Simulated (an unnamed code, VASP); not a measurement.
# TiTe: VASP beside the unnamed code

Contents of INCAR:

```
SYSTEM = TiTe
PREC = Accurate ; ENCUT = 500
EDIFF = 1E-6 ; ISMEAR = -1
SIGMA = 0.05 ; LREAL = .False.
LASPH = .True. ; NELM = 120
ALGO = Normal ; ISIF = 2
LWAVE = .False. ; LCHARG = .False.
GGA = PS ; NBANDS = 26
GGA_COMPAT = .False.
```

KPOINTS

```
Automatic mesh
0
Gamma
  8 8 4
  0 0 0
```

File POSCAR:

```
TiTe
1.0
    3.8420000000      0.0000000000      0.0000000000
   -1.9210000000      3.3272696013      0.0000000000
    0.0000000000      0.0000000000      6.5310600000
Te Ti
2 2
Direct
    0.6666666667      0.3333333333      0.7500000000
    0.3333333333      0.6666666667      0.2500000000
    0.0000000000      0.0000000000      0.5000000000
    0.0000000000      0.0000000000      0.0000000000
```

The input input.yaml:

```yaml
crystal:
  lattice:
    - [3.842, 0.0, 0.0]
    - [-1.921, 3.3272696013, 0.0]
    - [0.0, 0.0, 6.53106]
  atoms:
    - { symbol: Te, position: [0.6666666667, 0.3333333333, 0.75] }
    - { symbol: Te, position: [0.3333333333, 0.6666666667, 0.25] }
    - { symbol: Ti, position: [0.0, 0.0, 0.5] }
    - { symbol: Ti, position: [0.0, 0.0, 0.0] }
kpoints:
  mp_grid: { grid: [8, 8, 4] }
  band_path:
    path:
      - [0.0, 0.0, 0.0]
      - [0.5, 0.0, 0.0]
      - [0.3333333333, 0.3333333333, 0.0]
      - [0.0, 0.0, 0.0]
      - [0.0, 0.0, 0.5]
      - [0.5, 0.0, 0.5]
      - [0.3333333333, 0.3333333333, 0.5]
      - [0.0, 0.0, 0.5]
    npoints: 12
scf:
  occupations: { method: fermi_dirac, width: 0.05 }
hamiltonian:
  xc: pbesol
  pseudopotentials: { kind: all_electron, lapw: { basis_error: 0.002 } }
output:
  forces: true
  stress: true
  eigenvalues: true
```

Change from the starting cell: strain_z = 0.02.

Alike in both runs: functional PBEsol; k mesh 8 × 8 × 4; occupations fermi-dirac, width 0.05 eV; no spin polarisation.

```csv
,VASP,unnamed code
version,VASP 6.6.1,unnamed code
potentials or method,"VASP PAW PBE potentials, release 64 (Te, Ti_sv), cutoff 500 eV","all-electron LAPW, scalar-relativistic"
task,single point,band structure
```

VASP gave:

| Property | Result |
| --- | --- |
| gap on the k mesh at the Fermi level (eV) | none |
| pressure (GPa) | 1.0 |
| traceless stress, the component that is largest in VASP (GPa) | 3.69 |

Which values does the unnamed code return?

gap on the k mesh at the Fermi level (eV): none; pressure (GPa): 1.0; traceless stress, the component that is largest in VASP (GPa): 3.68.

VASP's potentials were made for PBE, not for PBEsol. A gap of «none» marks a metal or a gap that the smearing closes. The unnamed code ran all-electron here, and VASP with PAW potentials.

Neither program's run includes spin-orbit coupling.

Cost of the runs:

|  | VASP | unnamed code |
| --- | --- | --- |
| wall time | not given | 20 s |
| run on | 1 core | 2 threads |
| processor | Intel Xeon 8259CL | Arm Neoverse V2 |
| launch command | `mpirun -np 1 vasp_std > vasp.out` | `dft run input.yaml --threads 2 --pin off --max-ram 8192MiB --backend cpu --events-out ev --progress --plain --runs-dir out` |

Each time is that of a single run on a shared host, so it is rough. A run may also have computed things that aren't shown. The unnamed code was a development build. These times show the scale of the cost.
